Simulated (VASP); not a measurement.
Here is a VASP 6.6.1 calculation.

File INCAR:

```
ALGO = Normal
EDIFF = 1E-6
ENCUT = 500
GGA = PE
GGA_COMPAT = False
ISIF = 2
ISMEAR = 0
LASPH = True
LCHARG = False
LREAL = False
LWAVE = False
NBANDS = 21
NELM = 120
PREC = Accurate
SIGMA = 0.1
```

Contents of KPOINTS:

```
k-points
0
Gamma
  9 9 6
```

File POSCAR:

```
Ru
1.0
    2.7183226922      0.0000000000      0.0000000000
   -1.3591613461      2.3541365071      0.0000000000
    0.0000000000      0.0000000000      4.2979798048
Ru
2
Direct
    0.3333333333      0.6666666667      0.2500000000
    0.6666666667      0.3333333333      0.7500000000
```

Potentials or basis: VASP PAW PBE potentials, release 64 (Ru_pv).

Command:

```console
$ cat potpaw_PBE.64/Ru_pv/POTCAR > POTCAR
$ mpirun -np 1 vasp_std > vasp.out
```

**Question.** Predict the band gap on the k mesh.

**Answer.** Zero (bands 14 and 15 overlap by 2.98 eV).

**Question.** What does it give for the pressure?

**Answer.** 0.0 GPa.

Run time: the PBE single point behind this (2 atoms in its input) took 15 s (wall time) on one MPI rank of Intel Xeon (Emerald Rapids). The host was shared with other jobs.
